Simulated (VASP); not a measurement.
# Al17N15 (a cell with a defect) in VASP: settings compared

Al17N15 (a cell with a defect) is run at these levels: PBE, LDA; tasks: single point.

All numbers are computed with VASP 6.6.1; they aren't measurements. Logs are shortened: lines on timing, memory, paths and dates and some standing lists are left out, and cuts for length are marked.

**1. The cell of the first run**

The cell holds a defect, 32 atoms: a = 6.260 Å, b = 6.260 Å, c = 10.035 Å, α = 90.00°, β = 90.00°, γ = 120.00°.

**2. Single point, PBE**

Input file INCAR:

```
SYSTEM = Al17N15
PREC     = Accurate       ! precision mode
ENCUT    = 520            ! plane-wave cutoff, eV
EDIFF    = 1E-6           ! SCF threshold, eV
ISMEAR   = -1             ! smearing method
SIGMA    = 0.01           ! smearing width, eV
LREAL    = Auto         
LASPH    = .True.         ! aspherical terms in the spheres
NELM     = 120            ! most SCF steps
ALGO     = Normal         ! electronic algorithm
ISIF     = 2              ! what is computed and relaxed
LWAVE    = .False.        ! write WAVECAR
LCHARG   = .False.        ! write CHGCAR
GGA      = PE             ! functional
NELECT   = 128.0        
NBANDS   = 85             ! bands
GGA_COMPAT= .False.
```

Input file KPOINTS:

```
regular mesh
0
Gamma
  1 1 1
  0 0 0
```

Input file POSCAR:

```
Al17N15
1.0
    6.2595139128      0.0000000578      0.0000000000
   -3.1297570064      5.4208980350      0.0000000000
    0.0000000000      0.0000000000     10.0348065929
Al N
17 15
Direct
    0.3372952071      0.1633032964      0.2554166853
    0.1681751536      0.3334289721      0.5009142599
    0.3309621319      0.1711575963      0.7582773121
    0.1674909975      0.3336953355      1.0100836033
    0.3374613198      0.6732677608      0.2542964100
    0.1985713074      0.8510317668      0.5154363632
    0.3303075537      0.6624549011      0.7576833810
    0.1731612502      0.8366495120      0.9931712293
    0.8277366313      0.1638319872      0.2541071778
    0.6527699097      0.3046917414      0.5152101341
    0.8391161789      0.1713654819      0.7578759407
    0.6640097311      0.3276282735      0.9933148821
    0.8328361004      0.6680010196      0.1868851348
    0.6505461080      0.8508486726      0.5148466796
    0.8337924972      0.6700044173      0.4164435287
    0.8331594576      0.6692042826      0.6699756216
    0.6627437771      0.8382737099      0.9930453461
    0.3348622990      0.1690666318      0.4453643239
    0.1687126310      0.3324417750      0.1976543730
    0.3283779943      0.1722067090      0.9435080962
    0.1676135244      0.3336959515      0.6921523925
    0.3328320849      0.6711654953      0.4434148394
    0.1888792895      0.8418161868      0.1783877466
    0.3270479457      0.6583322959      0.9419981567
    0.1811772664      0.8413744565      0.7082868081
    0.8305519282      0.1682841913      0.4431451645
    0.6587219035      0.3121655521      0.1785552583
    0.8426337730      0.1740504093      0.9422523500
    0.6607985981      0.3209522745      0.7082847030
    0.6572519947      0.8435734587      0.1784095482
    0.8315794124      0.6690925808      0.9708166186
    0.6604519362      0.8414077994      0.7070768901
```

Potentials or basis: VASP PAW PBE potentials, release 64 (Al, N).

Command:

```
$ cat potpaw_PBE.64/Al/POTCAR potpaw_PBE.64/N/POTCAR > POTCAR
$ mpirun -np 1 vasp_gam > vasp.out
```

OUTCAR:

```text
SYSTEM = Al17N15
   PREC = Accurate
   ENCUT = 520
   EDIFF = 1E-6
   ISMEAR = -1
   LREAL = Auto
   LASPH = .True.
   NELM = 120
   ISIF = 2
   GGA = PE
   NELECT = 128.0

 ion  position               nearest neighbor table
   1  0.337  0.163  0.255-  18 1.91  27 1.91  23 1.91  19 1.92   5 3.07   9 3.07   2 3.07   4 3.08
                             6 3.11  10 3.12  12 3.17   8 3.17   9 3.19   5 3.19  13 3.20  13 3.21
   2  0.168  0.333  0.501-  18 1.88  21 1.92  22 1.92  26 1.92   1 3.07   5 3.09   9 3.09   6 3.12
                             3 3.13  10 3.13   7 3.13  11 3.14  14 3.14  14 3.14  10 3.14   6 3.15
   3  0.331  0.171  0.758-  20 1.86  25 1.86  29 1.86  21 1.89  12 2.97   8 2.97   6 3.00  10 3.00
                             7 3.08  11 3.08   4 3.08   2 3.13  11 3.18   7 3.18  16 3.25  16 3.25
   4  0.167  0.334  0.010-  20 1.87  19 1.88  24 1.89  28 1.89   9 3.06   5 3.06   1 3.08   3 3.08
                            11 3.09   7 3.10  12 3.13   8 3.13  17 3.13   8 3.14  17 3.14  12 3.14
   5  0.337  0.673  0.254-  23 1.88  30 1.89  22 1.90  19 1.93   4 3.06   1 3.07   9 3.07   2 3.09
                            14 3.12   6 3.14  17 3.16   8 3.17   9 3.19  13 3.19   1 3.19  13 3.21
   6  0.199  0.851  0.515-  22 1.86  18 1.87  25 1.94  15 2.21  16 2.52  14 2.83  10 2.84   7 2.99
                             3 3.00   1 3.11   2 3.12   5 3.14   2 3.15
   7  0.330  0.662  0.758-  25 1.85  24 1.85  32 1.86  21 1.90   8 2.97  17 2.97   6 2.99  14 3.00
                            11 3.07   3 3.08   4 3.10   2 3.13   3 3.18  11 3.19  16 3.25  16 3.25
   8  0.173  0.837  0.993-  23 1.86  31 1.87  24 1.87  20 1.89  13 2.68   7 2.97   3 2.97  17 3.06
                            12 3.07   4 3.13   4 3.14   5 3.17   1 3.17  12 3.19  17 3.20
   9  0.828  0.164  0.254-  27 1.88  30 1.90  26 1.90  19 1.93   4 3.06   1 3.07   5 3.07   2 3.09
                            14 3.12  10 3.13  17 3.16  12 3.16   5 3.19   1 3.19  13 3.19  13 3.21
  10  0.653  0.305  0.515-  26 1.85  18 1.87  29 1.94  15 2.21  16 2.51  14 2.83   6 2.84  11 2.99
                             3 3.00   1 3.12   2 3.13   9 3.13   2 3.14
  11  0.839  0.171  0.758-  29 1.85  28 1.85  32 1.86  21 1.90  12 2.97  17 2.97  10 2.99  14 3.00
                             7 3.07   3 3.08   4 3.09   2 3.14   3 3.18   7 3.19  16 3.25  16 3.26
  12  0.664  0.328  0.993-  27 1.86  31 1.86  28 1.87  20 1.89  13 2.68  11 2.97   3 2.97  17 3.06
                             8 3.07   4 3.13   4 3.14   9 3.16   1 3.17   8 3.19  17 3.20
  13  0.833  0.668  0.187-  30 1.91  27 1.93  23 1.93  31 2.17  15 2.30  12 2.68   8 2.68  17 2.68
                             5 3.19   9 3.19   1 3.20   1 3.21   9 3.21   5 3.21
  14  0.651  0.851  0.515-  26 1.87  22 1.87  32 1.93  15 2.21  16 2.51   6 2.83  10 2.83   7 3.00
                            11 3.00   5 3.12   9 3.12   2 3.14   2 3.14
  15  0.834  0.670  0.416-  14 2.21   6 2.21  10 2.21  13 2.30  16 2.54
  16  0.833  0.669  0.670-  32 1.91  25 1.93  29 1.93  10 2.51  14 2.51   6 2.52  15 2.54  11 3.25
                             7 3.25   3 3.25   3 3.25   7 3.25  11 3.26
  17  0.663  0.838  0.993-  31 1.85  30 1.86  28 1.89  24 1.89  13 2.68   7 2.97  11 2.97  12 3.06
                             8 3.06   4 3.13   4 3.14   9 3.16   5 3.16   8 3.20  12 3.20
  18  0.335  0.169  0.445-  10 1.87   6 1.87   2 1.88   1 1.91
  19  0.169  0.332  0.198-   4 1.88   1 1.92   5 1.93   9 1.93
  20  0.328  0.172  0.944-   3 1.86   4 1.87   8 1.89  12 1.89
  21  0.168  0.334  0.692-   3 1.89  11 1.90   7 1.90   2 1.92
  22  0.333  0.671  0.443-   6 1.86  14 1.87   5 1.90   2 1.92
  23  0.189  0.842  0.178-   8 1.86   5 1.88   1 1.91  13 1.93
  24  0.327  0.658  0.942-   7 1.85   8 1.87   4 1.89  17 1.89
  25  0.181  0.841  0.708-   7 1.85   3 1.86  16 1.93   6 1.94
  26  0.831  0.168  0.443-  10 1.85  14 1.87   9 1.90   2 1.92
  27  0.659  0.312  0.179-  12 1.86   9 1.88   1 1.91  13 1.93
  28  0.843  0.174  0.942-  11 1.85  12 1.87   4 1.89  17 1.89
  29  0.661  0.321  0.708-  11 1.85   3 1.86  16 1.93  10 1.94
  30  0.657  0.844  0.178-  17 1.86   5 1.89   9 1.90  13 1.91
  31  0.832  0.669  0.971-  17 1.85  12 1.86   8 1.87  13 2.17
  32  0.660  0.841  0.707-  11 1.86   7 1.86  16 1.91  14 1.93

  LATTYP: Found a hexagonal cell.
 ALAT       =     6.2595139128
 C/A-ratio  =     1.6031287306

  Lattice vectors:

 A1 = (   6.2595139128,   0.0000000578,   0.0000000000)
 A2 = (  -3.1297570064,   5.4208980350,   0.0000000000)
 A3 = (   0.0000000000,   0.0000000000,  10.0348065929)

Analysis of symmetry for initial positions (statically):
=====================================================================
 Subroutine PRICEL returns:
 Original cell was already a primitive cell.

 Routine SETGRP: Setting up the symmetry group for a
 hexagonal supercell.

 Subroutine GETGRP returns: Found  1 space group operations
 (whereof  1 operations were pure point group operations)
 out of a pool of 24 trial point group operations.

The static configuration has the point symmetry C_1 .

Analysis of symmetry for dynamics (positions and initial velocities):
=====================================================================
 Subroutine PRICEL returns:
 Original cell was already a primitive cell.
[... 109 lines left out ...]
    -0.000000002  0.184471279  0.000000000     0.000000000  1.000000000  0.000000000
     0.000000000  0.000000000  0.099653141     0.000000000  0.000000000  1.000000000

  Length of vectors
     0.184471279  0.184471279  0.099653141

  Shift w.r.t. Gamma in fractional coordinates (k-lattice)
     0.000000000  0.000000000  0.000000000

 Subroutine IBZKPT returns following result:
 ===========================================

 Found      1 irreducible k-points:

 Following reciprocal coordinates:
            Coordinates               Weight
  0.000000  0.000000  0.000000      1.000000
   k-points           NKPTS =      1   k-points in BZ     NKDIM =      1   number of bands    NBANDS=     85
   number of dos      NEDOS =    301   number of ions     NIONS =     32
   total plane-waves  NPLWV = 184320
   dimension x,y,z NGX =    48 NGY =   48 NGZ =   80
   dimension x,y,z NGXF=    96 NGYF=   96 NGZF=  160
   ions per type =              17  15
   NGX,Y,Z   is equivalent  to a cutoff of  12.75, 12.75, 13.25 a.u.
   NGXF,Y,Z  is equivalent  to a cutoff of  25.50, 25.50, 26.51 a.u.
 SYSTEM =  Al17N15
   PREC   = accura    normal or accurate (medium, high low for compatibility)
   ISTART =      0    job   : 0-new  1-cont  2-samecut
   ICHARG =      2    charge: 1-file 2-atom 10-const
   ISPIN  =      1    spin polarized calculation?
   LNONCOLLINEAR =      F non collinear calculations
   LSORBIT =      F    spin-orbit coupling
   LASPH  =      T    aspherical Exc in radial PAW
   ENCUT  =  520.0 eV  38.22 Ry    6.18 a.u.  11.64 11.64 18.66*2*pi/ulx,y,z
   NELM   =    120;   NELMIN=  2; NELMDL= -5     # of ELM steps
   EDIFF  = 0.1E-05   stopping-criterion for ELM
   LREAL  =      T    real-space projection
   EDIFFG = 0.1E-04   stopping-criterion for IOM
   NSW    =      0    number of steps for IOM
   IBRION =     -1    ionic relax: 0-MD 1-quasi-New 2-CG
   NFREE  =      0    steps in history (QN), initial steepest desc. (CG)
   ISIF   =      2    stress and relaxation
   ISYM   =      2    0-nonsym 1-usesym 2-fastsym
   POTIM  = 0.5000    time-step for ionic-motion
   TEBEG  =    0.0;   TEEND  =   0.0 temperature during run
   PSTRESS=    0.0 pullay stress
   NELECT =     128.0000    total number of electrons
   NUPDOWN=      -1.0000    fix difference up-down
   EMIN   =  10.00;   EMAX   =-10.00  energy-range for DOS
   EFERMI =   0.00;   METHOD = LEGACY
   ISMEAR =    -1;   SIGMA  =   0.01  broadening in eV -4-tet -1-fermi 0-gaus
   EFERMI_NEDOS =   21; number of points for ismear=-14 and -15
   IALGO  =     38    algorithm
   IMIX   =      4    mixing-type and parameters
     AMIX     =   0.40;   BMIX     =  1.00
     AMIX_MAG =   1.60;   BMIX_MAG =  1.00
  volume/ion in A,a.u.               =      10.64        71.81
  Fermi-wavevector in a.u.,A,eV,Ry     =   1.181511  2.232733 18.993310  1.395969
  Thomas-Fermi vector in A             =   2.317783
   LORBIT       =      0    0 simple, 1 ext, 2 COOP (PROOUT), +10 PAW based schemes
   GGA     = PE    functional components
   LHFCALC =     F    Hartree Fock is set to
   AEXX    =    0.0000 exact exchange contribution
   IVDW    =     0    specifies the selected vdW correction
   LEPSILON=     F    determine dielectric tensor
   LRPA    =     F    only Hartree local field effects (RPA)
 non-spin polarized calculation
  energy-cutoff  :      520.00
  volume of cell :      340.50
 maximum number of plane-waves:      4582
 NGX is ok and might be reduce to    48

 number of electron     127.9999999 magnetization

 Free energy of the ion-electron system (eV)
  ---------------------------------------------------
  ext. energy  EPLUGINS =         0.00000000
  ---------------------------------------------------
  free energy    TOTEN  =      -192.67968173 eV

  energy without entropy =     -192.67204709  energy(sigma->0) =     -192.67586441

 E-fermi :   9.9288     XC(G=0): -10.9460

 val. band max:        9.8936719636   @ k =   0.0000   0.0000   0.0000
 cond. band min:       9.9598231195   @ k =   0.0000   0.0000   0.0000
 fundamental gap:      0.0661511559
 Fermi energy:         9.9287793288

 k-point     1 :       0.0000    0.0000    0.0000
  band No.  band energies     occupation
      1      -8.9418      2.00000
      2      -8.1284      2.00000
      3      -7.8566      2.00000
      4      -7.0708      2.00000
      5      -7.0588      2.00000
      6      -6.9246      2.00000
[... 68 lines left out ...]
     75      12.0819      0.00000
     76      12.1516      0.00000
 [bands above 76 left out]

------------------------ aborting loop because EDIFF is reached ----------------------------------------

  FORCE on cell =-STRESS in cart. coord.  units (eV):
  Direction    XX          YY          ZZ          XY          YZ          ZX
  --------------------------------------------------------------------------------------
  -------------------------------------------------------------------------------------
  Total       61.9594294     60.6784741     38.2824799     -1.0835576      0.2509763     -0.3402426
  in kB      291.5393196    285.5120069    180.1315515     -5.0984919      1.1809253     -1.6009525
  external PRESSURE =     252.3942927 kB  Pullay stress =       0.0000000 kB

 VOLUME and BASIS-vectors are now :
 -----------------------------------------------------------------------------
  energy-cutoff  :      520.00
  volume of cell :      340.50
      direct lattice vectors                 reciprocal lattice vectors
     6.259513913  0.000000058  0.000000000     0.159756813  0.092235641  0.000000000
    -3.129757006  5.420898035  0.000000000    -0.000000002  0.184471279  0.000000000
     0.000000000  0.000000000 10.034806593     0.000000000  0.000000000  0.099653141

 POSITION                                       TOTAL-FORCE (eV/Angst)
 -----------------------------------------------------------------------------------
      1.60020      0.88525      2.56306         0.200646     -0.102492     -0.749402
      0.00914      1.80748      5.02658        -0.335950      0.184618     -0.134689
      1.53598      0.92783      7.60917         0.201354     -0.123274     -0.269070
      0.00403      1.80893      0.10119        -0.111463      0.056401     -0.798174
      0.00518      3.64972      2.55182         0.042275      0.041008     -0.613684
     -1.42056      4.61336      5.17230         0.212489      0.161655      0.229554
[... 24 lines left out ...]
      3.11119      3.62708      9.74196         0.254414     -0.136727      1.562075
      1.50071      4.56119      7.09538        -0.112639      0.050996      0.306126
 -----------------------------------------------------------------------------------
    total drift:                               -0.012486      0.014678      0.016136

  FREE ENERGIE OF THE ION-ELECTRON SYSTEM (eV)
  ---------------------------------------------------
  free  energy   TOTEN  =      -192.6796817292 eV

  energy  without entropy=     -192.6720470857  energy(sigma->0) =     -192.67586441
```

Wall time 70 s (1 thread of Intel Xeon 8481C, shared host); peak memory 0.4 GiB.

What came out:

- Free energy: -192.6797 eV
- Largest force: 1.589 eV/Å

Forces on the atoms (eV/Å):
```
Al   0.201 -0.102 -0.749
Al  -0.336  0.185 -0.135
Al   0.201 -0.123 -0.269
Al  -0.111  0.056 -0.798
Al   0.042  0.041 -0.614
Al   0.212  0.162  0.230
Al   0.093  0.052 -0.379
Al  -0.090  0.132 -0.375
Al  -0.004 -0.077 -0.598
Al  -0.021 -0.286  0.218
Al   0.003 -0.107 -0.381
Al  -0.159  0.010 -0.374
Al   0.230 -0.136 -0.923
Al  -0.345  0.206  0.187
Al   0.034 -0.014  0.544
Al   0.174 -0.100 -0.038
Al  -0.171  0.096 -0.371
N    1.198 -0.682 -0.403
N   -0.094  0.046  1.044
N    0.091 -0.032  0.164
N   -0.115  0.085  0.104
N    0.059  0.863 -0.277
N   -0.335  0.101  0.566
N    0.202 -0.115  0.338
N   -0.109  0.089  0.129
N   -0.763 -0.483 -0.272
N   -0.239  0.236  0.547
N    0.205 -0.117  0.332
N   -0.155  0.057  0.125
N   -0.041  0.042  0.560
N    0.254 -0.137  1.562
N   -0.113  0.051  0.306
```

Caveat: the k points lie up to 1.16 Å⁻¹ apart, too coarse for converged energies, forces and pressures; the cell carries a net charge on a neutralising background, which shifts energy and pressure; the cell is charged against a uniform background, so pressure and absolute levels hang on convention.

**3. Single point, LDA**

Input file INCAR:

```
SYSTEM = Al17N15
PREC = Accurate
ENCUT = 520
EDIFF = 1E-6
ISMEAR = -1
SIGMA = 0.01
LREAL = Auto
LASPH = .TRUE.
NELM = 120
ALGO = Normal
ISIF = 2
LWAVE = .FALSE.
LCHARG = .TRUE.
GGA = CA
LELF = .TRUE.
LVHAR = .TRUE.
NBANDS = 85
NELECT = 128.0
GGA_COMPAT = .FALSE.
```

Input file KPOINTS:

```
Automatic mesh
0
Gamma
  1 1 1
  0.25 0.25 0.25
```

POSCAR is that of step 2.

Potentials or basis: VASP PAW LDA potentials, release 64 (Al, N).

Command:

```
$ cat potpaw_LDA.64/Al/POTCAR potpaw_LDA.64/N/POTCAR > POTCAR
$ mpirun -np 1 vasp_std > vasp.out
```

Wall time 11 min (1 thread of Intel Xeon 8481C, shared host); peak memory 0.38 GiB.

The run converged. Its results:

| Quantity | Value |
| --- | --- |
| Free energy | -231.0178 eV |
| Largest force | 0.375 eV/Å |

Forces on the atoms (eV/Å):
```
Al   0.124 -0.070 -0.107
Al  -0.314  0.180 -0.006
Al   0.138 -0.086  0.101
Al  -0.121  0.068 -0.024
Al   0.058 -0.049  0.027
Al  -0.064  0.053  0.037
Al   0.117 -0.009  0.017
Al  -0.147  0.062  0.048
Al   0.082 -0.042  0.029
Al  -0.089  0.031  0.034
Al   0.066 -0.099  0.020
Al  -0.130  0.092  0.050
Al   0.209 -0.119 -0.057
Al  -0.107  0.054 -0.060
Al   0.033 -0.034  0.079
Al   0.139 -0.086  0.029
Al  -0.119  0.065  0.014
N    0.283 -0.190 -0.157
N   -0.117  0.062 -0.012
N    0.132 -0.053 -0.175
N   -0.127  0.090  0.001
N    0.177 -0.103  0.117
N   -0.223  0.163 -0.013
N    0.202 -0.035  0.061
N   -0.092  0.078 -0.193
N    0.173 -0.069  0.138
N   -0.234  0.107 -0.024
N    0.136 -0.158  0.044
N   -0.126  0.049 -0.202
N   -0.133  0.092 -0.057
N    0.273 -0.147  0.202
N   -0.197  0.104  0.038
```

Levels at points of the mesh, in eV from the Fermi level:
```tsv
k point	band 61	band 62	band 63	band 64	band 65	band 66	band 67	band 68
(0.25, 0.25, 0.25)	-3.27	-0.98	-0.79	-0.26	1.40	2.05	2.52	2.63
```

Caveat: the k points lie up to 0.58 Å⁻¹ apart; the cell carries a net charge on a neutralising background, which shifts energy and pressure; the cell is charged against a uniform background, so pressure and absolute levels hang on convention.
